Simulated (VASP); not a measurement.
# TiC2 (Fddd) in VASP: single point with PBEsol

Aim: the single point of TiC2 with PBEsol.

Everything below comes from runs of VASP 6.6.1. Logs are shortened: lines on timing, memory, paths and dates and some standing lists are left out, and cuts for length are marked.

## (1) The cell of the first run

It takes space group Fddd (No. 70, orthorhombic). Conventional cell: a = 4.081 Å, b = 5.783 Å, c = 8.581 Å, α = 90.00°, β = 90.00°, γ = 90.00°. Within 2.9 Å of Ti (site symmetry 222) lie 8 C at 2.18 to 2.25 Å and 4 Ti at 2.78 Å. Within 2.0 Å of C (site symmetry 2) lie 3 C at 1.51 to 1.88 Å.

## (2) Single point, PBEsol

INCAR reads:

```
PREC = Accurate
ENCUT = 520
EDIFF = 1E-6
ISMEAR = 0
SIGMA = 0.1
LREAL = False
LASPH = True
NELM = 80
ALGO = Normal
ISIF = 2
LWAVE = False
LCHARG = False
GGA = PS
NBANDS = 29
```

KPOINTS reads:

```
Automatic mesh
0
Gamma
  12 12 12
```

POSCAR reads:

```
TiC2
1.0
    0.0000000000      2.8915596515      4.2905223429
    2.0404398627      0.0000000000      4.2905223429
    2.0404398627      2.8915596515      0.0000000000
Ti C
2 4
Direct
    0.0000000000      0.0000000000      0.0000000000
    0.2500000000      0.2500000000      0.2500000000
    0.5879684432      0.5879684432      0.4120315568
    0.4120315568      0.4120315568      0.5879684432
    0.6620315568      0.6620315568      0.8379684432
    0.8379684432      0.8379684432      0.6620315568
```

Potentials or basis: VASP PAW PBE potentials, release 64 (Ti_sv, C).

The run is started by

```console
cat potpaw_PBE.64/Ti_sv/POTCAR potpaw_PBE.64/C/POTCAR > POTCAR
mpirun -np 1 vasp_std > vasp.out
```

OUTCAR:

```text
PREC = Accurate
   ENCUT = 520
   EDIFF = 1E-6
   ISMEAR = 0
   LREAL = False
   LASPH = True
   NELM = 80
   ISIF = 2
   GGA = PS

 ion  position               nearest neighbor table
   1  0.000  0.000  0.000-   3 2.18   3 2.18   4 2.18   4 2.18   6 2.25   6 2.25   5 2.25   5 2.25
                             2 2.78   2 2.78   2 2.78   2 2.78
   2  0.250  0.250  0.250-   6 2.18   6 2.18   5 2.18   5 2.18   3 2.25   4 2.25   4 2.25   3 2.25
                             1 2.78   1 2.78   1 2.78   1 2.78
   3  0.588  0.588  0.412-   4 1.51   5 1.88   5 1.88   1 2.18   1 2.18   2 2.25   2 2.25
   4  0.412  0.412  0.588-   3 1.51   6 1.88   6 1.88   1 2.18   1 2.18   2 2.25   2 2.25
   5  0.662  0.662  0.838-   6 1.51   3 1.88   3 1.88   2 2.18   2 2.18   1 2.25   1 2.25
   6  0.838  0.838  0.662-   5 1.51   4 1.88   4 1.88   2 2.18   2 2.18   1 2.25   1 2.25

  LATTYP: Found a face centered orthorhombic cell.
 ALAT       =     4.0808797254
 B/A-ratio  =     1.4171256425
 C/A-ratio  =     2.1027438355

  Lattice vectors:

 A1 = (   0.0000000000,   2.8915596515,   4.2905223429)
 A2 = (   2.0404398627,   0.0000000000,   4.2905223429)
 A3 = (   2.0404398627,   2.8915596515,   0.0000000000)

Analysis of symmetry for initial positions (statically):
=====================================================================
 Subroutine PRICEL returns:
 Original cell was already a primitive cell.

 Routine SETGRP: Setting up the symmetry group for a
 face centered orthorhombic supercell.

 Subroutine GETGRP returns: Found  8 space group operations
 (whereof  4 operations were pure point group operations)
 out of a pool of  8 trial point group operations.

The static configuration has the point symmetry D_2 .
 The point group associated with its full space group is D_2h.

Analysis of symmetry for dynamics (positions and initial velocities):
=====================================================================
 Subroutine PRICEL returns:
 Original cell was already a primitive cell.

 Routine SETGRP: Setting up the symmetry group for a
 face centered orthorhombic supercell.

 Subroutine GETGRP returns: Found  8 space group operations
 (whereof  4 operations were pure point group operations)
 out of a pool of  8 trial point group operations.

The dynamic configuration has the point symmetry D_2 .
 The point group associated with its full space group is D_2h.

 Subroutine INISYM returns: Found  8 space group operations
 (whereof  4 operations are pure point group operations),
 and found     1 'primitive' translations

----------------------------------------------------------------------------------------

                                     Primitive cell

  volume of cell :      50.6286

  direct lattice vectors                    reciprocal lattice vectors
     0.000000000  2.891559652  4.290522343    -0.245045203  0.172917062  0.116535927
     2.040439863  0.000000000  4.290522343     0.245045203 -0.172917062  0.116535927
     2.040439863  2.891559652  0.000000000     0.245045203  0.172917062 -0.116535927

  length of vectors
     5.173944259  4.750997454  3.538998736     0.321757804  0.321757804  0.321757804

  position of ions in fractional coordinates (direct lattice)
     0.000000000  0.000000000  0.000000000
     0.250000000  0.250000000  0.250000000
     0.587968443  0.587968443  0.412031557
     0.412031557  0.412031557  0.587968443
     0.662031557  0.662031557  0.837968443
     0.837968443  0.837968443  0.662031557

  ion indices of the primitive-cell ions
   primitive index   ion index
                 1           1
                 2           2
                 3           3
                 4           4
                 5           5
                 6           6

----------------------------------------------------------------------------------------

 KPOINTS: Automatic mesh

Automatic generation of k-mesh.
 Grid dimensions read from file:
 generate k-points for:   12   12   12

 Generating k-lattice:

  Cartesian coordinates                     Fractional coordinates (reciprocal lattice)
    -0.020420434  0.014409755  0.009711327     0.083333333  0.000000000  0.000000000
     0.020420434 -0.014409755  0.009711327    -0.000000000  0.083333333 -0.000000000
     0.020420434  0.014409755 -0.009711327     0.000000000  0.000000000  0.083333333

  Length of vectors
     0.026813150  0.026813150  0.026813150

  Shift w.r.t. Gamma in fractional coordinates (k-lattice)
     0.000000000  0.000000000  0.000000000

 Subroutine IBZKPT returns following result:
 ===========================================

 Found    280 irreducible k-points:

 Following reciprocal coordinates:
            Coordinates               Weight
  0.000000  0.000000  0.000000      1.000000
  0.083333  0.000000 -0.000000      8.000000
  0.166667  0.000000  0.000000      8.000000
  0.250000  0.000000  0.000000      8.000000
  0.333333  0.000000 -0.000000      8.000000
  0.416667  0.000000  0.000000      8.000000
[... 16 lines left out ...]
  0.500000  0.166667 -0.000000      8.000000
 -0.416667  0.166667 -0.000000      8.000000
 [... further k-points ...]
   k-points           NKPTS =    280   k-points in BZ     NKDIM =    280   number of bands    NBANDS=     29
   number of dos      NEDOS =    301   number of ions     NIONS =      6
   total plane-waves  NPLWV =  40320
   dimension x,y,z NGX =    40 NGY =   36 NGZ =   28
   dimension x,y,z NGXF=    80 NGYF=   72 NGZF=   56
   ions per type =               2   4
   NGX,Y,Z   is equivalent  to a cutoff of  12.85, 12.60, 13.15 a.u.
   NGXF,Y,Z  is equivalent  to a cutoff of  25.71, 25.19, 26.31 a.u.
 SYSTEM =  unknown system
   PREC   = accura    normal or accurate (medium, high low for compatibility)
   ISTART =      0    job   : 0-new  1-cont  2-samecut
   ICHARG =      2    charge: 1-file 2-atom 10-const
   ISPIN  =      1    spin polarized calculation?
   LNONCOLLINEAR =      F non collinear calculations
   LSORBIT =      F    spin-orbit coupling
   LASPH  =      T    aspherical Exc in radial PAW
   ENCUT  =  520.0 eV  38.22 Ry    6.18 a.u.   9.62  8.83  6.58*2*pi/ulx,y,z
   NELM   =     80;   NELMIN=  2; NELMDL= -5     # of ELM steps
   EDIFF  = 0.1E-05   stopping-criterion for ELM
   LREAL  =      F    real-space projection
   EDIFFG = 0.1E-04   stopping-criterion for IOM
   NSW    =      0    number of steps for IOM
   IBRION =     -1    ionic relax: 0-MD 1-quasi-New 2-CG
   NFREE  =      0    steps in history (QN), initial steepest desc. (CG)
   ISIF   =      2    stress and relaxation
   ISYM   =      2    0-nonsym 1-usesym 2-fastsym
   POTIM  = 0.5000    time-step for ionic-motion
   TEBEG  =    0.0;   TEEND  =   0.0 temperature during run
   PSTRESS=    0.0 pullay stress
   NELECT =      40.0000    total number of electrons
   NUPDOWN=      -1.0000    fix difference up-down
   EMIN   =  10.00;   EMAX   =-10.00  energy-range for DOS
   EFERMI =   0.00;   METHOD = LEGACY
   ISMEAR =     0;   SIGMA  =   0.10  broadening in eV -4-tet -1-fermi 0-gaus
   EFERMI_NEDOS =   21; number of points for ismear=-14 and -15
   IALGO  =     38    algorithm
   IMIX   =      4    mixing-type and parameters
     AMIX     =   0.40;   BMIX     =  1.00
     AMIX_MAG =   1.60;   BMIX_MAG =  1.00
  volume/ion in A,a.u.               =       8.44        56.94
  Fermi-wavevector in a.u.,A,eV,Ry     =   1.513432  2.859971 31.163806  2.290475
  Thomas-Fermi vector in A             =   2.623223
   LORBIT       =      0    0 simple, 1 ext, 2 COOP (PROOUT), +10 PAW based schemes
   GGA     = PS    functional components
   LHFCALC =     F    Hartree Fock is set to
   AEXX    =    0.0000 exact exchange contribution
   IVDW    =     0    specifies the selected vdW correction
   LEPSILON=     F    determine dielectric tensor
   LRPA    =     F    only Hartree local field effects (RPA)
 non-spin polarized calculation
 Gauss-broadening in eV      SIGMA  =   0.10
  energy-cutoff  :      520.00
  volume of cell :       50.63
 maximum number of plane-waves:      1384
   NGX = 19   NGY = 17   NGZ = 13

 number of electron      39.9999998 magnetization

 Free energy of the ion-electron system (eV)
  ---------------------------------------------------
  ext. energy  EPLUGINS =         0.00000000
  ---------------------------------------------------
  free energy    TOTEN  =       -53.32969815 eV

  energy without entropy =      -53.31959919  energy(sigma->0) =      -53.32464867

 E-fermi :  10.7465     XC(G=0): -13.1578

 val. band max:       10.7433326684   @ k =  -0.3333   0.0000   0.3333
 cond. band min:      10.7604285378   @ k =  -0.1667   0.4167   0.2500
 fundamental gap:      0.0170958694
 Fermi energy:        10.7465300472

 k-point     1 :       0.0000    0.0000    0.0000
  band No.  band energies     occupation
      1     -46.0549      2.00000
      2     -45.9049      2.00000
      3     -22.7245      2.00000
      4     -22.5180      2.00000
      5     -22.4778      2.00000
      6     -22.4456      2.00000
[... 21 lines left out ...]
     28      14.2822      0.00000
     29      15.1710      0.00000

 k-point     2 :       0.0833    0.0000   -0.0000
  band No.  band energies     occupation
      1     -46.0526      2.00000
      2     -45.9065      2.00000
      3     -22.7192      2.00000
      4     -22.5242      2.00000
      5     -22.4830      2.00000
      6     -22.4465      2.00000
[... 21 lines left out ...]
     28      14.4740      0.00000
     29      15.4278      0.00000

 k-point     3 :       0.1667    0.0000    0.0000
  band No.  band energies     occupation
      1     -46.0460      2.00000
      2     -45.9113      2.00000
      3     -22.7065      2.00000
      4     -22.5433      2.00000
      5     -22.4966      2.00000
      6     -22.4462      2.00000
[... 21 lines left out ...]
     28      14.7746      0.00000
     29      15.1843      0.00000

 k-point     4 :       0.2500    0.0000    0.0000
  band No.  band energies     occupation
      1     -46.0362      2.00000
      2     -45.9186      2.00000
      3     -22.6939      2.00000
      4     -22.5758      2.00000
      5     -22.5130      2.00000
      6     -22.4364      2.00000
[... 597 lines left out ...]
     28      14.9828      0.00000
     29      15.3766      0.00000

 k-point    23 :       0.5000    0.1667   -0.0000
  band No.  band energies     occupation
      1     -46.0080      2.00000
      2     -45.9444      2.00000
      3     -22.6875      2.00000
      4     -22.5929      2.00000
      5     -22.5455      2.00000
      6     -22.3447      2.00000
[... 21 lines left out ...]
     28      15.0100      0.00000
     29      15.3525      0.00000

 k-point    24 :      -0.4167    0.1667   -0.0000
  band No.  band energies     occupation
      1     -46.0057      2.00000
      2     -45.9448      2.00000
      3     -22.7166      2.00000
      4     -22.5909      2.00000
      5     -22.5445      2.00000
      6     -22.3776      2.00000
[... 21 lines left out ...]
     28      14.8402      0.00000
     29      15.9129      0.00000

 [... further k-points ...]
[... 5 lines left out ...]
  --------------------------------------------------------------------------------------
  -------------------------------------------------------------------------------------
  Total        0.1880271      0.0448394      0.1749310      0.0000000      0.0000000      0.0000000
  in kB        5.9502450      1.4189747      5.5358097      0.0000000      0.0000000      0.0000000
  external PRESSURE =       4.3016765 kB  Pullay stress =       0.0000000 kB

 VOLUME and BASIS-vectors are now :
 -----------------------------------------------------------------------------
  energy-cutoff  :      520.00
  volume of cell :       50.63
      direct lattice vectors                 reciprocal lattice vectors
     0.000000000  2.891559652  4.290522343    -0.245045203  0.172917062  0.116535927
     2.040439863  0.000000000  4.290522343     0.245045203 -0.172917062  0.116535927
     2.040439863  2.891559652  0.000000000     0.245045203  0.172917062 -0.116535927

 POSITION                                       TOTAL-FORCE (eV/Angst)
 -----------------------------------------------------------------------------------
      0.00000      0.00000      0.00000         0.000000      0.000000     -0.000000
      1.02022      1.44578      2.14526         0.000000      0.000000      0.000000
      2.04044      2.89156      5.04538         0.000000     -0.000000      0.046442
      2.04044      2.89156      3.53566         0.000000     -0.000000     -0.046442
      3.06066      4.33734      5.68092         0.000000      0.000000     -0.046442
      3.06066      4.33734      7.19064         0.000000      0.000000      0.046442
 -----------------------------------------------------------------------------------
    total drift:                               -0.000000     -0.000000      0.000000

  FREE ENERGIE OF THE ION-ELECTRON SYSTEM (eV)
  ---------------------------------------------------
  free  energy   TOTEN  =       -53.3296981462 eV

  energy  without entropy=      -53.3195991874  energy(sigma->0) =      -53.32464867
```

Wall time 8 min (1 thread of Intel Xeon Platinum 8259CL at 2.50GHz (Skylake/Cascade Lake), shared host); peak memory 0.44 GiB.

What came out:

```
Free energy            : -53.3297 eV
Pressure               : 0.4 GPa
Largest force          : 0.046 eV/Å
Band gap on the k mesh : zero (band 20 reaches 11.61 eV, above the bottom of band 21 at 9.51 eV)
```

Forces on the atoms (eV/Å):
```
Ti   0.000  0.000  0.000
Ti   0.000  0.000  0.000
C    0.000  0.000  0.046
C    0.000  0.000 -0.046
C    0.000  0.000 -0.046
C    0.000  0.000  0.046
```

Levels at points of the mesh, in eV from the Fermi level:
```csv
k point,band 16,band 17,band 18,band 19,band 20,band 21,band 22,band 23,band 24,band 25
"(0.00, 0.00, 0.00)",-4.61,-4.54,-3.99,-2.22,-0.87,-0.27,1.26,1.41,2.51,3.00
"(0.50, 0.00, 0.00)",-3.81,-3.32,-2.68,-1.89,-0.47,0.35,0.85,1.79,2.16,2.46
"(0.50, 0.50, 0.00)",-4.40,-4.15,-4.15,-1.63,-1.63,-0.72,-0.72,2.66,2.66,3.34
"(0.50, 0.00, 0.50)",-4.31,-3.71,-3.71,0.31,0.31,1.67,1.67,3.18,3.18,3.64
"(0.00, 0.50, 0.50)",-4.64,-3.85,-3.85,0.84,0.84,1.44,1.44,2.71,2.71,3.12
```

Caveat: the PAW data sets were made with another functional, which shifts forces and pressure a little.
